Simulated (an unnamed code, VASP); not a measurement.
**Two plane-wave programs on RuS3**

INCAR

```
SYSTEM = RuS3
  PREC = Accurate
  ENCUT = 600
  EDIFF = 1E-7
  ISMEAR = 0
  SIGMA = 0.1
  LREAL = .False.
  LASPH = .True.
  NELM = 80
  ALGO = Normal
  ISIF = 3
  LWAVE = .False.
  LCHARG = .False.
  GGA = PS
  IBRION = 2
  NSW = 80
  EDIFFG = -0.05
```

The input KPOINTS:

```
regular mesh
0
Gamma
  4 6 4
  0 0 0
```

File POSCAR:

```
RuS3
1.0
    4.8398037987      0.0000000000      0.0170581912
    0.0000000000      3.4269994549      0.0000000000
   -1.1065776451      0.0000000000      8.6500095110
Ru S
2 6
Direct
    0.2838760632      0.7500000000      0.6526329099
    0.7161239368      0.2500000000      0.3473670901
    0.8856724066      0.7500000000      0.1765573089
    0.1143275934      0.2500000000      0.8234426911
    0.2381557420      0.2500000000      0.4466707242
    0.7618442580      0.7500000000      0.5533292758
    0.5294644472      0.2500000000      0.8237465052
    0.4705355528      0.7500000000      0.1762534948
```

Input for the unnamed code:

```yaml
crystal:
  lattice:
    - [4.8398037987, 0.0, 0.0170581912]
    - [0.0, 3.4269994549, 0.0]
    - [-1.1065776451, 0.0, 8.650009511]
  atoms:
    - { symbol: Ru, position: [0.2838760632, 0.75, 0.6526329099] }
    - { symbol: Ru, position: [0.7161239368, 0.25, 0.3473670901] }
    - { symbol: S, position: [0.8856724066, 0.75, 0.1765573089] }
    - { symbol: S, position: [0.1143275934, 0.25, 0.8234426911] }
    - { symbol: S, position: [0.238155742, 0.25, 0.4466707242] }
    - { symbol: S, position: [0.761844258, 0.75, 0.5533292758] }
    - { symbol: S, position: [0.5294644472, 0.25, 0.8237465052] }
    - { symbol: S, position: [0.4705355528, 0.75, 0.1762534948] }
basis:
  ecutwfc: 420
kpoints:
  mp_grid: { grid: [4, 6, 4] }
hamiltonian:
  xc: pbesol
scf:
  occupations: { method: gaussian, width: 0.1 }
output:
  forces: true
  stress: true
  eigenvalues: true
relax:
  adjacent_minimum: "off"
  f_tol: 0.05
  max_steps: 60
  cell: { stress_tol: 0.5 }
```

Alike in both runs: task relaxation of cell and atoms; functional PBEsol; k mesh 4 × 6 × 4; occupations gaussian, width 0.1 eV; no spin polarisation.

```csv
,VASP,unnamed code
version,VASP 6.6.1,unnamed code
potentials or method,"VASP PAW PBE potentials, release 64 (Ru_pv, S), cutoff 600 eV","scalar-relativistic, plane waves, PAW"
valence electrons in the cell,64,68
```

The unnamed code gave:

| Quantity | Value |
| --- | --- |
| gap on the k mesh at the Fermi level, each at its own relaxed structure (eV) | none |
| relaxed volume (Å³/atom) | 17.55 |
| relaxed cell length with the largest relative difference (Å) | 8.519 |

Q: Which values does VASP return?

A: gap on the k mesh at the Fermi level, each at its own relaxed structure (eV): none; relaxed volume (Å³/atom): 17.52; relaxed cell length with the largest relative difference (Å): 8.481.

VASP's potentials were made for PBE, not for PBEsol. A gap of «none» marks a metal or a gap that the smearing closes. VASP's potentials hold 64 valence electrons a cell and the unnamed code's 68, so a difference there can come from the potentials and not from the codes.

Run times:

|  | unnamed code | VASP |
| --- | --- | --- |
| wall time | 78 s | not given |
| run on | 2 threads | 1 core |
| processor | Intel Xeon at 2.5 GHz (Skylake/Cascade Lake) | AMD EPYC 9755 |
| launch command | `dft run input.yaml --threads 2 --pin off --max-ram 5120MiB --backend cpu --events-out ev --progress --plain --runs-dir out` | `mpirun -np 1 vasp_std > vasp.out` |

Each time is that of a single run on a shared host, so it is rough. The unnamed code's time covers its whole relaxation, of 5 steps. The unnamed code was a development build.
